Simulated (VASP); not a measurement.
# ReB: single point with PBE

The system is ReB.

```
Re B
1.0
     2.81810    0.00000    0.00000
     0.00000    2.81810    0.00000
     0.00000    0.00000    5.92106
Re B
2 2
Cartesian
  1.4091 1.4091 1.2561
  1.4091 1.4091 4.6650
  0.0000 1.4091 2.9605
  1.4091 0.0000 2.9605
```

The cell was generated, and may not be a known phase.

```yaml
Program: VASP 6.6.1
Task: single point
Functional: PBE
Potentials_or_basis: VASP PAW PBE potentials, release 64 (Re_sv_GW, B_h)
Cutoff: 1230 eV
k_mesh: 6 × 6 × 4
Occupations: gaussian, width 0.1 eV
Spin: collinear spin
Starting_moments: "[1.0, 1.0, 0.0, 0.0] μB"
```

```yaml
Pressure: -0.4 GPa
Largest_force: 0.039 eV/Å
Band_gap_on_the_k_mesh: zero (filled and empty bands overlap)
Net_moment: 0.00 μB per cell
Valence_electrons_inside_the_program's_atomic_spheres: Re 13.36; B 0.57
```

Forces on the atoms (eV/Å):
```
Re   0.000  0.000 -0.039
Re   0.000  0.000  0.039
B    0.000  0.000  0.000
B    0.000  0.000  0.000
```

Levels at points of the mesh, in eV from the Fermi level:
Spin up:
| k point | band 15 | band 16 | band 17 | band 18 | band 19 | band 20 | band 21 | band 22 |
| --- | --- | --- | --- | --- | --- | --- | --- | --- |
| (0.00, 0.00, 0.00) | -3.77 | -3.28 | -1.06 | 1.38 | 1.38 | 2.05 | 2.39 | 2.79 |
| (0.50, 0.00, 0.00) | -2.09 | -0.99 | -0.87 | 0.11 | 0.69 | 1.76 | 2.97 | 4.25 |
| (0.50, 0.50, 0.00) | -3.53 | -2.20 | -0.40 | -0.40 | 0.86 | 2.96 | 3.67 | 4.01 |
| (0.00, 0.00, 0.50) | -3.31 | -3.31 | -1.38 | -0.60 | -0.60 | 2.11 | 2.32 | 4.99 |
| (0.50, 0.00, 0.50) | -1.85 | -1.21 | -0.66 | -0.35 | -0.15 | 1.59 | 2.59 | 4.51 |
| (0.50, 0.50, 0.50) | -4.74 | -2.35 | -1.16 | 1.38 | 1.38 | 3.80 | 3.87 | 4.24 |
Spin down:
| k point | band 15 | band 16 | band 17 | band 18 | band 19 | band 20 | band 21 | band 22 |
| --- | --- | --- | --- | --- | --- | --- | --- | --- |
| (0.00, 0.00, 0.00) | -3.77 | -3.28 | -1.06 | 1.38 | 1.38 | 2.05 | 2.39 | 2.79 |
| (0.50, 0.00, 0.00) | -2.09 | -0.99 | -0.87 | 0.11 | 0.69 | 1.76 | 2.97 | 4.25 |
| (0.50, 0.50, 0.00) | -3.53 | -2.20 | -0.40 | -0.40 | 0.86 | 2.96 | 3.67 | 4.01 |
| (0.00, 0.00, 0.50) | -3.30 | -3.30 | -1.38 | -0.60 | -0.60 | 2.11 | 2.32 | 4.99 |
| (0.50, 0.00, 0.50) | -1.85 | -1.21 | -0.66 | -0.35 | -0.15 | 1.59 | 2.59 | 4.51 |
| (0.50, 0.50, 0.50) | -4.74 | -2.35 | -1.16 | 1.38 | 1.38 | 3.80 | 3.87 | 4.24 |

It took 120 s on 1 thread of Intel(R) Xeon(R) Platinum 8559C (Emerald Rapids) (shared host), peak memory 0.45 GiB.

Caveat: the k points lie up to 0.37 Å⁻¹ apart, too coarse for converged energies and pressures of a metal; spin-orbit coupling is left out, which moves the levels of the heavy elements.
